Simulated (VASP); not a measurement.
# Hf2Si in VASP: further runs

Runs on Hf2Si. Level: r2SCAN. Tasks: single point.

All numbers are computed with VASP 6.6.1; they aren't measurements. Logs are shortened: lines on timing, memory, paths and dates and some standing lists are left out, and cuts for length are marked.

## 1. The cell of the first run

The structure is tetragonal, space group I4/mcm (No. 140). The conventional cell has a = 6.551 Å, b = 6.551 Å, c = 5.166 Å, α = 90.00°, β = 90.00°, γ = 90.00°. Hf (site symmetry m2m) has 4 Si at 2.79 Å and 11 Hf at 2.90 to 3.50 Å within 3.7 Å. Si (site symmetry 422) has 2 Si at 2.58 Å and 8 Hf at 2.79 Å within 3.4 Å.

## 2. Single point, r2SCAN

Input file POSCAR:

```
Hf2Si
1.0
   -3.2753522240      3.2753522240      2.5828233930
    3.2753522240     -3.2753522240      2.5828233930
    3.2753522240      3.2753522240     -2.5828233930
Hf Si
4 2
Direct
    0.8435136200      0.6564863800      0.5000000000
    0.3435136200      0.8435136200      0.1870272400
    0.1564863800      0.3435136200      0.5000000000
    0.6564863800      0.1564863800      0.8129727600
    0.7500000000      0.7500000000      0.0000000000
    0.2500000000      0.2500000000      0.0000000000
```

Input file INCAR.step1:

```
PREC     = Accurate       # precision mode
ENCUT    = 520            # plane-wave cutoff, eV
ISMEAR   = 0              # smearing method
SIGMA    = 0.1            # smearing width, eV
LREAL    = F              # projectors in reciprocal space
LASPH    = T              # aspherical terms in the spheres
NELM     = 80             # most SCF steps
NBANDS   = 33             # bands
GGA      = PE             # functional
ALGO     = Normal         # electronic algorithm
EDIFF    = 1E-4           # SCF threshold, eV
LWAVE    = T              # write WAVECAR
LCHARG   = F              # write CHGCAR
```

Input file INCAR.step2:

```
PREC     = Accurate       # precision mode
ENCUT    = 520            # plane-wave cutoff, eV
EDIFF    = 1E-7           # SCF threshold, eV
ISMEAR   = 0              # smearing method
SIGMA    = 0.1            # smearing width, eV
LREAL    = F              # projectors in reciprocal space
LASPH    = T              # aspherical terms in the spheres
NELM     = 80             # most SCF steps
ALGO     = Normal         # electronic algorithm
ISIF     = 2              # what is computed and relaxed
LWAVE    = F              # write WAVECAR
LCHARG   = F              # write CHGCAR
METAGGA  = R2SCAN         # meta-GGA
LMIXTAU  = T            
NBANDS   = 33             # bands
ISTART   = 1
```

Input file KPOINTS:

```
Automatic mesh
0
Gamma
  8 8 8
  0.5 0.5 0.5
```

Potentials or basis: VASP PAW PBE potentials, release 64 (Hf_pv, Si).

Command:

```
$ cat potpaw_PBE.64/Hf_pv/POTCAR potpaw_PBE.64/Si/POTCAR > POTCAR
$ cp INCAR.step1 INCAR
$ mpirun -np 1 vasp_std > vasp.out
$ cp INCAR.step2 INCAR
$ mpirun -np 1 vasp_std > vasp.out
```

OUTCAR:

```text
PREC = Accurate
   ENCUT = 520
   EDIFF = 1E-7
   ISMEAR = 0
   LREAL = F
   LASPH = T
   NELM = 80
   ISIF = 2
   METAGGA = R2SCAN
   ISTART = 1

 ion  position               nearest neighbor table
   1  0.844  0.656  0.500-   6 2.79   5 2.79   5 2.79   6 2.79   3 2.90   3 3.11   3 3.11   4 3.30
                             2 3.30   4 3.30   2 3.30   4 3.50   2 3.50   2 3.50   4 3.50
   2  0.344  0.844  0.187-   5 2.79   6 2.79   6 2.79   5 2.79   4 2.90   4 3.11   4 3.11   1 3.30
                             3 3.30   3 3.30   1 3.30   1 3.50   3 3.50   1 3.50   3 3.50
   3  0.156  0.344  0.500-   5 2.79   6 2.79   6 2.79   5 2.79   1 2.90   1 3.11   1 3.11   4 3.30
                             2 3.30   4 3.30   2 3.30   4 3.50   2 3.50   4 3.50   2 3.50
   4  0.656  0.156  0.813-   5 2.79   6 2.79   6 2.79   5 2.79   2 2.90   2 3.11   2 3.11   1 3.30
                             3 3.30   3 3.30   1 3.30   1 3.50   3 3.50   1 3.50   3 3.50
   5  0.750  0.750  0.000-   6 2.58   6 2.58   2 2.79   4 2.79   4 2.79   2 2.79   1 2.79   1 2.79
                             3 2.79   3 2.79
   6  0.250  0.250  0.000-   5 2.58   5 2.58   2 2.79   4 2.79   4 2.79   2 2.79   3 2.79   1 2.79
                             1 2.79   3 2.79

  LATTYP: Found a body centered tetragonal cell.
 ALAT       =     6.5507044480
 C/A-ratio  =     0.7885635548

  Lattice vectors:

 A1 = (  -3.2753522240,   3.2753522240,   2.5828233930)
 A2 = (   3.2753522240,  -3.2753522240,   2.5828233930)
 A3 = (   3.2753522240,   3.2753522240,  -2.5828233930)

Analysis of symmetry for initial positions (statically):
=====================================================================
 Subroutine PRICEL returns:
 Original cell was already a primitive cell.

 Routine SETGRP: Setting up the symmetry group for a
 body centered tetragonal supercell.

 Subroutine GETGRP returns: Found 16 space group operations
 (whereof  8 operations were pure point group operations)
 out of a pool of 16 trial point group operations.

The static configuration has the point symmetry C_4h.
 The point group associated with its full space group is D_4h.

Analysis of symmetry for dynamics (positions and initial velocities):
=====================================================================
 Subroutine PRICEL returns:
 Original cell was already a primitive cell.

 Routine SETGRP: Setting up the symmetry group for a
 body centered tetragonal supercell.

 Subroutine GETGRP returns: Found 16 space group operations
 (whereof  8 operations were pure point group operations)
 out of a pool of 16 trial point group operations.

The dynamic configuration has the point symmetry C_4h.
 The point group associated with its full space group is D_4h.

 Subroutine INISYM returns: Found 16 space group operations
 (whereof  8 operations are pure point group operations),
[... 113 lines left out ...]
   TEBEG  =    0.0;   TEEND  =   0.0 temperature during run
   PSTRESS=    0.0 pullay stress
   NELECT =      48.0000    total number of electrons
   NUPDOWN=      -1.0000    fix difference up-down
   EMIN   =  10.00;   EMAX   =-10.00  energy-range for DOS
   EFERMI =   0.00;   METHOD = LEGACY
   ISMEAR =     0;   SIGMA  =   0.10  broadening in eV -4-tet -1-fermi 0-gaus
   EFERMI_NEDOS =   21; number of points for ismear=-14 and -15
   IALGO  =     38    algorithm
   IMIX   =      4    mixing-type and parameters
     AMIX     =   0.40;   BMIX     =  1.00
     AMIX_MAG =   1.60;   BMIX_MAG =  1.00
  volume/ion in A,a.u.               =      18.47       124.66
  Fermi-wavevector in a.u.,A,eV,Ry     =   1.238602  2.340618 20.873162  1.534134
  Thomas-Fermi vector in A             =   2.373120
   LORBIT       =      0    0 simple, 1 ext, 2 COOP (PROOUT), +10 PAW based schemes
   METAGGA = R2SCAN    functional components
   LHFCALC =     F    Hartree Fock is set to
   AEXX    =    0.0000 exact exchange contribution
   IVDW    =     0    specifies the selected vdW correction
   LEPSILON=     F    determine dielectric tensor
   LRPA    =     F    only Hartree local field effects (RPA)
 non-spin polarized calculation
 Gauss-broadening in eV      SIGMA  =   0.10
  energy-cutoff  :      520.00
  volume of cell :      110.83
 maximum number of plane-waves:      3013
   NGX = 19   NGY = 19   NGZ = 19

 number of electron      48.0000004 magnetization

 Free energy of the ion-electron system (eV)
  ---------------------------------------------------
  ext. energy  EPLUGINS =         0.00000000
  ---------------------------------------------------
  free energy    TOTEN  =      -202.90647385 eV

  energy without entropy =     -202.89327131  energy(sigma->0) =     -202.89987258

 E-fermi :   6.0681     XC(G=0): -12.4114

 val. band max:        6.0588263578   @ k =   0.3125   0.1875   0.0625
 cond. band min:       6.0714980527   @ k =  -0.3125  -0.3125   0.0625
 fundamental gap:      0.0126716948
 Fermi energy:         6.0680566166

 k-point     1 :       0.0625    0.0625    0.0625
  band No.  band energies     occupation
      1     -25.4605      2.00000
      2     -25.4446      2.00000
      3     -25.3434      2.00000
      4     -25.3278      2.00000
      5     -25.2453      2.00000
      6     -25.2328      2.00000
[... 853 lines left out ...]
     32      10.8638      0.00000
     33      10.9518      0.00000

 [... further k-points ...]

------------------------ aborting loop because EDIFF is reached ----------------------------------------

  FORCE on cell =-STRESS in cart. coord.  units (eV):
  Direction    XX          YY          ZZ          XY          YZ          ZX
  --------------------------------------------------------------------------------------
  -------------------------------------------------------------------------------------
  Total        0.0414923      0.0414923     -0.1540223      0.0000000      0.0000000     -0.0000000
  in kB        0.5998007      0.5998007     -2.2265045      0.0000000      0.0000000     -0.0000000
  external PRESSURE =      -0.3423010 kB  Pullay stress =       0.0000000 kB

 VOLUME and BASIS-vectors are now :
 -----------------------------------------------------------------------------
  energy-cutoff  :      520.00
  volume of cell :      110.83
      direct lattice vectors                 reciprocal lattice vectors
    -3.275352224  3.275352224  2.582823393     0.000000000  0.152655338  0.193586600
     3.275352224 -3.275352224  2.582823393     0.152655338  0.000000000  0.193586600
     3.275352224  3.275352224 -2.582823393     0.152655338  0.152655338  0.000000000

 POSITION                                       TOTAL-FORCE (eV/Angst)
 -----------------------------------------------------------------------------------
      1.02510      2.25026      2.58282         0.005203     -0.005203     -0.000000
      2.25026     -1.02510      2.58282        -0.005203     -0.005203      0.000000
      2.25026      1.02510      0.00000        -0.005203      0.005203     -0.000000
      1.02510      4.30045     -0.00000         0.005203      0.005203     -0.000000
      0.00000      0.00000      3.87424        -0.000000     -0.000000     -0.000000
      0.00000      0.00000      1.29141        -0.000000     -0.000000     -0.000000
 -----------------------------------------------------------------------------------
    total drift:                               -0.000000      0.000000     -0.000000

  FREE ENERGIE OF THE ION-ELECTRON SYSTEM (eV)
  ---------------------------------------------------
  free  energy   TOTEN  =      -202.9064738516 eV

  energy  without entropy=     -202.8932713115  energy(sigma->0) =     -202.89987258
```

OUTCAR.step1:

```text
PREC = Accurate
   ENCUT = 520
   ISMEAR = 0
   LREAL = F
[... 1109 lines left out ...]
      2.25026      1.02510      0.00000        -0.039712      0.039712     -0.000000
      1.02510      4.30045     -0.00000         0.039712      0.039712     -0.000000
      0.00000      0.00000      3.87424         0.000000      0.000000     -0.000000
      0.00000      0.00000      1.29141         0.000000      0.000000     -0.000000
 -----------------------------------------------------------------------------------
    total drift:                               -0.000000      0.000000     -0.000000

  FREE ENERGIE OF THE ION-ELECTRON SYSTEM (eV)
  ---------------------------------------------------
  free  energy   TOTEN  =       -54.9938548285 eV

  energy  without entropy=      -54.9790744525  energy(sigma->0) =      -54.98646464
```

Wall time 8 min (1 thread of Intel Xeon 6975P-C (Granite Rapids), shared host); peak memory 0.36 GiB.

What came out:

- Free energy: -202.9065 eV
- Pressure: 0.0 GPa
- Largest force: 0.007 eV/Å
- Band gap on the k mesh: zero (band 24 reaches 6.62 eV, above the bottom of band 25 at 5.87 eV)

Forces in eV/Å, atoms in the order of the input:
```
Hf   0.005 -0.005  0.000
Hf  -0.005 -0.005  0.000
Hf  -0.005  0.005  0.000
Hf   0.005  0.005  0.000
Si   0.000  0.000  0.000
Si   0.000  0.000  0.000
```

Levels at points of the mesh, in eV from the Fermi level:
```tsv
k point	band 20	band 21	band 22	band 23	band 24	band 25	band 26	band 27	band 28	band 29
(0.06, 0.06, 0.06)	-1.80	-1.60	-1.29	-1.19	-0.68	1.52	2.01	2.15	2.57	2.78
```

Caveat: the PAW data sets were made with another functional, which shifts forces and pressure a little; spin-orbit coupling is left out, which moves the levels of the heavy elements.

## 3. Single point, r2SCAN

This run uses another cell than the first one, of 18.52 Å³/atom, 1.003 times its volume.

Input file POSCAR:

```
Hf2Si
1.0
   -3.2558375624      3.2671089426      2.5817996185
    3.2696721442     -3.3036578502      2.6456923626
    3.2288684760      3.2766887639     -2.6281483337
Hf Si
4 2
Direct
    0.8375838124      0.6477639333      0.5011960718
    0.3444512279      0.8354640466      0.1810520348
    0.1611596586      0.3447014338      0.4963448871
    0.6450144328      0.1585558437      0.8048570565
    0.7609973863      0.7628270325      0.0135526970
    0.2570214359      0.2521287571     -0.0085572422
```

Input file INCAR.step1:

```
SYSTEM = Hf2Si
  PREC = Accurate
  ENCUT = 520
  ISMEAR = 0
  SIGMA = 0.1
  LREAL = .False.
  LASPH = .True.
  NELM = 80
  NBANDS = 33
  GGA = PE
  ALGO = Normal
  EDIFF = 1E-4
  LWAVE = .True.
  LCHARG = .False.
```

Input file INCAR.step2:

```
SYSTEM = Hf2Si
  PREC = Accurate
  ENCUT = 520
  EDIFF = 1E-6
  ISMEAR = 0
  SIGMA = 0.1
  LREAL = .False.
  LASPH = .True.
  NELM = 80
  ALGO = Normal
  ISIF = 2
  LWAVE = .False.
  LCHARG = .False.
  METAGGA = R2SCAN
  LMIXTAU = .True.
  NBANDS = 33
  ISTART = 1
```

Input file KPOINTS:

```
Automatic mesh
0
Gamma
  8 8 6
  0 0 0
```

Potentials or basis: VASP PAW PBE potentials, release 64 (Hf_pv, Si).

Command:

```
$ cat potpaw_PBE.64/Hf_pv/POTCAR potpaw_PBE.64/Si/POTCAR > POTCAR
$ cp INCAR.step1 INCAR
$ mpirun -np 1 vasp_std > vasp.out
$ cp INCAR.step2 INCAR
$ mpirun -np 1 vasp_std > vasp.out
```

Run time: 18 min. Hardware: 1 thread of Intel Xeon 6975P-C (Granite Rapids), shared host; peak memory 0.66 GiB.

The run converged. Its results:

| Property | Result |
| --- | --- |
| Free energy | -202.7624 eV |
| Pressure | -0.1 GPa |
| Largest force | 1.106 eV/Å |
| Band gap on the k mesh | zero (band 24 reaches 6.58 eV, above the bottom of band 25 at 5.84 eV) |

Forces on the atoms (eV/Å):
```
Hf  -0.029 -0.078  0.335
Hf   0.466 -0.451  0.057
Hf   0.287  0.064  0.016
Hf  -0.552  0.938  0.195
Si  -0.643 -0.417 -0.032
Si   0.471 -0.056 -0.570
```

Stress tensor (GPa, compression positive):
```
 3.11  0.85 -1.15
 0.85 -0.79  2.26
-1.15  2.26 -2.56
```

Levels at points of the mesh, in eV from the Fermi level:
| k point | band 22 | band 23 | band 24 | band 25 | band 26 | band 27 |
| --- | --- | --- | --- | --- | --- | --- |
| (0.00, 0.00, 0.00) | -1.33 | -1.24 | -0.92 | 1.97 | 2.23 | 2.41 |
| (0.50, 0.00, 0.00) | -0.84 | -0.64 | -0.59 | 0.11 | 0.24 | 2.13 |
| (0.00, 0.50, 0.00) | -0.79 | -0.55 | -0.51 | 0.13 | 0.24 | 1.96 |
| (0.50, 0.50, 0.00) | -1.24 | -0.89 | -0.46 | 1.22 | 1.68 | 1.80 |
| (0.00, 0.00, 0.50) | -1.25 | -0.88 | -0.47 | 1.32 | 1.52 | 1.78 |
| (0.50, 0.00, 0.50) | -0.84 | -0.57 | -0.47 | -0.04 | 0.16 | 2.22 |
| (0.00, 0.50, 0.50) | -0.75 | -0.67 | -0.54 | 0.27 | 0.37 | 1.87 |
| (0.50, 0.50, 0.50) | -0.52 | 0.11 | 0.29 | 0.38 | 0.57 | 1.47 |

Caveat: the PAW data sets were made with another functional, which shifts forces and pressure a little; spin-orbit coupling is left out, which moves the levels of the heavy elements.
